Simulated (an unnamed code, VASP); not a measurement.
Two plane-wave programs on Rb4O

File INCAR:

```
PREC     = Accurate       # precision mode
ENCUT    = 600            # plane-wave cutoff, eV
EDIFF    = 1E-6           # SCF threshold, eV
ISMEAR   = 0              # smearing method
SIGMA    = 0.1            # smearing width, eV
LREAL    = False          # projectors in reciprocal space
LASPH    = True           # aspherical terms in the spheres
NELM     = 80             # most SCF steps
ALGO     = Normal         # electronic algorithm
ISIF     = 3              # what is computed and relaxed
LWAVE    = False          # write WAVECAR
LCHARG   = False          # write CHGCAR
GGA      = PE             # functional
IBRION   = 2              # ionic algorithm
NSW      = 100            # ionic steps
EDIFFG   = -0.01          # ionic threshold
```

KPOINTS

```
regular mesh
0
Gamma
  8 8 8
```

Contents of POSCAR:

```
Rb4O
1.0
   -3.5673991500      3.5673991500      3.5673991500
    3.5673991500     -3.5673991500      3.5673991500
    3.5673991500      3.5673991500     -3.5673991500
Rb O
4 1
Direct
    0.0000000000      0.0000000000      0.5000000000
    0.5000000000      0.0000000000      0.0000000000
    0.0000000000      0.5000000000      0.0000000000
    0.5000000000      0.5000000000      0.5000000000
    0.0000000000      0.0000000000      0.0000000000
```

Input for the unnamed code:

```yaml
crystal:
  lattice:
    - [-3.56739915, 3.56739915, 3.56739915]
    - [3.56739915, -3.56739915, 3.56739915]
    - [3.56739915, 3.56739915, -3.56739915]
  atoms:
    - { symbol: Rb, position: [0.0, 0.0, 0.5] }
    - { symbol: Rb, position: [0.5, 0.0, 0.0] }
    - { symbol: Rb, position: [0.0, 0.5, 0.0] }
    - { symbol: Rb, position: [0.5, 0.5, 0.5] }
    - { symbol: O, position: [0.0, 0.0, 0.0] }
basis:
  ecutwfc: 420
kpoints:
  mp_grid: { grid: [8, 8, 8] }
hamiltonian:
  xc: pbe
scf:
  occupations: { method: gaussian, width: 0.1 }
output:
  forces: true
  stress: true
  eigenvalues: true
  write_density: true
  write_potential: true
  elf: true
  volumetric_format: npy
relax:
  adjacent_minimum: "off"
  f_tol: 0.01
  max_steps: 80
  cell: { stress_tol: 0.05 }
```

Change from the starting cell: species swapped into the Hg4Pt type (Im-3m, No. 229).

Alike in both runs: task relaxation of cell and atoms; functional PBE; k mesh 8 × 8 × 8; occupations gaussian, width 0.1 eV; no spin polarisation.

|  | VASP | unnamed code |
| --- | --- | --- |
| version | VASP 6.6.1 | unnamed code |
| potentials or method | VASP PAW PBE potentials, release 64 (Rb_sv, O) | scalar-relativistic, plane waves, PAW |
| plane-wave cutoff (eV) | 600 | 420 |
| valence electrons in the cell | 42 | 42 |

```csv
,VASP,unnamed code,unnamed code less VASP
"gap on the k mesh at the Fermi level, each at its own relaxed structure (eV)",none,none,-
relaxed volume (Å³/atom),44.00,43.93,-0.072
relaxed length of the cell vector where the two differ most in proportion (Å),6.587,6.583,-0.0036
```

A gap of «none» marks a metal or a gap that the smearing closes.

Noted on VASP's run: the volume moved by over 15 %.

Cost of the runs:

|  | unnamed code | VASP |
| --- | --- | --- |
| wall time | 114 s | not given |
| run on | 1 thread | 1 core |
| processor | Arm Neoverse N1 | Intel Xeon 6975P-C (Granite Rapids) |
| launch command | `dft run input.yaml --threads 1 --pin off --max-ram 2560MiB --backend cpu --events-out ev --progress --plain --runs-dir out` | `mpirun -np 1 vasp_std > vasp.out` |

Each time is that of a single run on a host shared with other jobs, which can slow it. The unnamed code's time covers its whole relaxation, of 7 steps. The unnamed code was a development build. These times show the scale of the cost.
